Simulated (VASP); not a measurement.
# Ga2O3 (R-3c) in VASP: single point with PBE

Aim: the single point of Ga2O3 with PBE.

All numbers are computed with VASP 6.6.1; they aren't measurements. Logs are shortened: lines on timing, memory, paths and dates and some standing lists are left out, and cuts for length are marked.

**1. The cell of the first run**

It takes space group R-3c (No. 167, trigonal). The conventional cell has a = 5.058 Å, b = 5.058 Å, c = 13.624 Å, α = 90.00°, β = 90.00°, γ = 120.00°. Ga (site symmetry 3) has 6 O at 1.95 to 2.10 Å within 2.6 Å. O (site symmetry 2) has 4 Ga at 1.95 to 2.10 Å and 8 O at 2.66 to 2.88 Å within 2.9 Å.

**2. Single point, PBE**

Contents of INCAR:

```
ALGO = Normal
EDIFF = 1E-6
ENCUT = 600
GGA = PE
GGA_COMPAT = False
ISIF = 2
ISMEAR = 0
LASPH = True
LCHARG = False
LREAL = False
LWAVE = False
NBANDS = 55
NELM = 120
PREC = Accurate
SIGMA = 0.02
```

Contents of KPOINTS:

```
k-points
0
Gamma
  6 6 6
```

Contents of POSCAR:

```
Ga2O3
1.0
    2.5289757300      1.4601048353      4.5413217417
   -2.5289757300      1.4601048353      4.5413217417
    0.0000000000     -2.9202096201      4.5413217580
Ga O
4 6
Direct
    0.3558414588      0.3558414588      0.3558414588
    0.1441585412      0.1441585412      0.1441585412
    0.6441585412      0.6441585412      0.6441585412
    0.8558414588      0.8558414588      0.8558414588
    0.5531021263      0.9468978737      0.2500000000
    0.2500000000      0.5531021263      0.9468978737
    0.9468978737      0.2500000000      0.5531021263
    0.4468978737      0.0531021263      0.7500000000
    0.7500000000      0.4468978737      0.0531021263
    0.0531021263      0.7500000000      0.4468978737
```

Potentials or basis: VASP PAW PBE potentials, release 64 (Ga_d, O).

On the command line:

```sh
$ cat potpaw_PBE.64/Ga_d/POTCAR potpaw_PBE.64/O/POTCAR > POTCAR
$ mpirun -np 1 vasp_std > vasp.out
```

OUTCAR:

```text
EDIFF = 1E-6
   ENCUT = 600
   GGA = PE
   ISIF = 2
   ISMEAR = 0
   LASPH = True
   LREAL = False
   NELM = 120
   PREC = Accurate

 ion  position               nearest neighbor table
   1  0.356  0.356  0.356-   9 1.95   8 1.95  10 1.95   7 2.10   5 2.10   6 2.10   2 2.88
   2  0.144  0.144  0.144-  10 1.95   8 1.95   9 1.95   6 2.10   5 2.10   7 2.10   1 2.88
   3  0.644  0.644  0.644-   6 1.95   5 1.95   7 1.95  10 2.10   8 2.10   9 2.10   4 2.88
   4  0.856  0.856  0.856-   7 1.95   5 1.95   6 1.95   9 2.10   8 2.10  10 2.10   3 2.88
   5  0.553  0.947  0.250-   3 1.95   4 1.95   1 2.10   2 2.10
   6  0.250  0.553  0.947-   3 1.95   4 1.95   2 2.10   1 2.10
   7  0.947  0.250  0.553-   4 1.95   3 1.95   1 2.10   2 2.10
   8  0.447  0.053  0.750-   1 1.95   2 1.95   3 2.10   4 2.10
   9  0.750  0.447  0.053-   1 1.95   2 1.95   4 2.10   3 2.10
  10  0.053  0.750  0.447-   2 1.95   1 1.95   3 2.10   4 2.10

  LATTYP: Found a trigonal (rhomboedric) cell.
 ALAT       =     5.3991876736
 COS(alpha) =     0.5612041904

  Lattice vectors:

 A1 = (   2.5289757300,   1.4601048353,   4.5413217417)
 A2 = (  -2.5289757300,   1.4601048353,   4.5413217417)
 A3 = (   0.0000000000,  -2.9202096201,   4.5413217580)

Analysis of symmetry for initial positions (statically):
=====================================================================
 Subroutine PRICEL returns:
 Original cell was already a primitive cell.

 Routine SETGRP: Setting up the symmetry group for a
 trigonal (rhombohedral) supercell.

 Subroutine GETGRP returns: Found 12 space group operations
 (whereof  6 operations were pure point group operations)
 out of a pool of 12 trial point group operations.

The static configuration has the point symmetry S_6 .
 The point group associated with its full space group is D_3d.

Analysis of symmetry for dynamics (positions and initial velocities):
=====================================================================
 Subroutine PRICEL returns:
 Original cell was already a primitive cell.

 Routine SETGRP: Setting up the symmetry group for a
 trigonal (rhombohedral) supercell.

 Subroutine GETGRP returns: Found 12 space group operations
 (whereof  6 operations were pure point group operations)
 out of a pool of 12 trial point group operations.

The dynamic configuration has the point symmetry S_6 .
 The point group associated with its full space group is D_3d.

[... 122 lines left out ...]
   POTIM  = 0.5000    time-step for ionic-motion
   TEBEG  =    0.0;   TEEND  =   0.0 temperature during run
   PSTRESS=    0.0 pullay stress
   NELECT =      88.0000    total number of electrons
   NUPDOWN=      -1.0000    fix difference up-down
   EMIN   =  10.00;   EMAX   =-10.00  energy-range for DOS
   EFERMI =   0.00;   METHOD = LEGACY
   ISMEAR =     0;   SIGMA  =   0.02  broadening in eV -4-tet -1-fermi 0-gaus
   EFERMI_NEDOS =   21; number of points for ismear=-14 and -15
   IALGO  =     38    algorithm
   IMIX   =      4    mixing-type and parameters
     AMIX     =   0.40;   BMIX     =  1.00
     AMIX_MAG =   1.60;   BMIX_MAG =  1.00
  volume/ion in A,a.u.               =      10.06        67.90
  Fermi-wavevector in a.u.,A,eV,Ry     =   1.565603  2.958561 33.349414  2.451113
  Thomas-Fermi vector in A             =   2.668055
   LORBIT       =      0    0 simple, 1 ext, 2 COOP (PROOUT), +10 PAW based schemes
   GGA     = PE    functional components
   LHFCALC =     F    Hartree Fock is set to
   AEXX    =    0.0000 exact exchange contribution
   IVDW    =     0    specifies the selected vdW correction
   LEPSILON=     F    determine dielectric tensor
   LRPA    =     F    only Hartree local field effects (RPA)
 non-spin polarized calculation
 Gauss-broadening in eV      SIGMA  =   0.02
  energy-cutoff  :      600.00
  volume of cell :      100.61
 maximum number of plane-waves:      3378
 NGX is ok and might be reduce to    48
   NGX = 21   NGY = 21   NGZ = 21

 number of electron      88.0000001 magnetization

 Free energy of the ion-electron system (eV)
  ---------------------------------------------------
  ext. energy  EPLUGINS =         0.00000000
  ---------------------------------------------------
  free energy    TOTEN  =       -59.40831433 eV

  energy without entropy =      -59.40831433  energy(sigma->0) =      -59.40831433

 E-fermi :   4.2200     XC(G=0): -11.9612

 val. band max:        4.1020395356   @ k =  -0.1667   0.1667   0.0000
 cond. band min:       6.4930584078   @ k =   0.0000   0.0000   0.0000
 fundamental gap:      2.3910188722
 Fermi energy:         4.2199517966

 k-point     1 :       0.0000    0.0000    0.0000
  band No.  band energies     occupation
      1     -14.5799      2.00000
      2     -12.7214      2.00000
      3     -12.7214      2.00000
      4     -12.6979      2.00000
      5     -12.6792      2.00000
      6     -12.6792      2.00000
[... 1381 lines left out ...]
     54      15.8534      0.00000
     55      16.1428      0.00000

 [... further k-points ...]

------------------------ aborting loop because EDIFF is reached ----------------------------------------

  FORCE on cell =-STRESS in cart. coord.  units (eV):
  Direction    XX          YY          ZZ          XY          YZ          ZX
  --------------------------------------------------------------------------------------
  -------------------------------------------------------------------------------------
  Total        0.4470640      0.4470640      0.3737508     -0.0000000     -0.0000000     -0.0000000
  in kB        7.1189848      7.1189848      5.9515553     -0.0000000     -0.0000000     -0.0000000
  external PRESSURE =       6.7298417 kB  Pullay stress =       0.0000000 kB

 VOLUME and BASIS-vectors are now :
 -----------------------------------------------------------------------------
  energy-cutoff  :      600.00
  volume of cell :      100.61
      direct lattice vectors                 reciprocal lattice vectors
     2.528975730  1.460104835  4.541321742     0.197708501  0.114147056  0.073400069
    -2.528975730  1.460104835  4.541321742    -0.197708501  0.114147056  0.073400069
     0.000000000 -2.920209620  4.541321758     0.000000000 -0.228294112  0.073400071

 POSITION                                       TOTAL-FORCE (eV/Angst)
 -----------------------------------------------------------------------------------
      0.00000      0.00000      4.84797        -0.000000      0.000000      0.012194
      0.00000      0.00000      1.96401        -0.000000     -0.000000     -0.012194
      0.00000      0.00000      8.77599        -0.000000     -0.000000     -0.012194
      0.00000      0.00000     11.65995        -0.000000      0.000000      0.012194
     -0.99590      1.46010      7.94731         0.001763     -0.000000     -0.000000
     -0.76654     -1.59253      7.94731        -0.000882      0.001527     -0.000000
      1.76244      0.13242      7.94731        -0.000882     -0.001527      0.000000
      0.99590     -1.46010      5.67665        -0.001763     -0.000000      0.000000
      0.76654      1.59253      5.67665         0.000882     -0.001527      0.000000
     -1.76244     -0.13242      5.67665         0.000882      0.001527     -0.000000
 -----------------------------------------------------------------------------------
    total drift:                                0.000000      0.000000     -0.000000

  FREE ENERGIE OF THE ION-ELECTRON SYSTEM (eV)
  ---------------------------------------------------
  free  energy   TOTEN  =       -59.4083143269 eV

  energy  without entropy=      -59.4083143269  energy(sigma->0) =      -59.40831433
```

OSZICAR:

```text
N       E                     dE             d eps       ncg     rms          rms(c)
DAV:   1     0.127029009101E+04    0.12703E+04   -0.43369E+04  4283   0.325E+03
DAV:   2     0.220405089210E+03   -0.10499E+04   -0.98398E+03  3568   0.876E+02
DAV:   3    -0.452718694609E+02   -0.26568E+03   -0.25785E+03  4074   0.277E+02
DAV:   4    -0.671045118992E+02   -0.21833E+02   -0.21573E+02  4338   0.845E+01
DAV:   5    -0.679230544656E+02   -0.81854E+00   -0.81691E+00  4676   0.167E+01    0.171E+01
DAV:   6    -0.593283951431E+02    0.85947E+01   -0.29055E+01  6289   0.581E+01    0.475E+00
DAV:   7    -0.594567717895E+02   -0.12838E+00   -0.27484E+00  3959   0.950E+00    0.326E+00
DAV:   8    -0.594382525261E+02    0.18519E-01   -0.48625E-01  5192   0.520E+00    0.130E+00
DAV:   9    -0.594071353098E+02    0.31117E-01   -0.17021E-01  5625   0.449E+00    0.196E-01
DAV:  10    -0.594081587832E+02   -0.10235E-02   -0.11378E-02  5017   0.102E+00    0.561E-02
DAV:  11    -0.594082973939E+02   -0.13861E-03   -0.14163E-03  4344   0.424E-01    0.258E-02
DAV:  12    -0.594083130500E+02   -0.15656E-04   -0.22247E-04  4350   0.126E-01    0.141E-02
DAV:  13    -0.594083147339E+02   -0.16838E-05   -0.24475E-05  4904   0.289E-02    0.404E-03
DAV:  14    -0.594083143269E+02    0.40702E-06   -0.21803E-06  3135   0.106E-02
   1 F= -.59408314E+02 E0= -.59408314E+02  d E =-.251672E-18
```

stdout:

```text
POSCAR found type information on POSCAR GaO
 POSCAR found :  2 types and      10 ions
 scaLAPACK will be used
 LDA part: xc-table for (Slater+PW92), standard interpolation
 POSCAR, INCAR and KPOINTS ok, starting setup
 FFT: planning ... GRIDC
 FFT: planning ... GRID_SOFT
 FFT: planning ... GRID
 WAVECAR not read
 entering main loop
```

It took 10 min on 1 thread of Oxide Virtual Turin-like, shared host; peak memory 0.37 GiB.

What came out:

* Free energy: -59.4083 eV
* Pressure: 0.7 GPa
* Largest force: 0.012 eV/Å
* Band gap on the k mesh: 2.39 eV (least direct gap 2.62 eV)

Forces in eV/Å, atoms in the order of the input:
```
Ga   0.000  0.000  0.012
Ga   0.000  0.000 -0.012
Ga   0.000  0.000 -0.012
Ga   0.000  0.000  0.012
O    0.002  0.000  0.000
O   -0.001  0.002  0.000
O   -0.001 -0.002  0.000
O   -0.002  0.000  0.000
O    0.001 -0.002  0.000
O    0.001  0.002  0.000
```

Levels at points of the mesh, in eV from the valence-band top:
```csv
k point,band 41,band 42,band 43,band 44,band 45,band 46,band 47,band 48
"(0.00, 0.00, 0.00)",-0.32,-0.31,-0.23,-0.23,2.39,6.30,6.55,8.50
"(0.50, 0.00, 0.00)",-0.93,-0.93,-0.15,-0.15,6.00,6.00,6.37,6.37
"(0.50, 0.50, 0.00)",-0.82,-0.69,-0.25,-0.15,6.12,6.34,7.23,7.26
"(0.50, 0.50, 0.50)",-0.29,-0.29,-0.29,-0.29,5.47,5.47,7.48,7.48
```

A k mesh can miss the band edges.
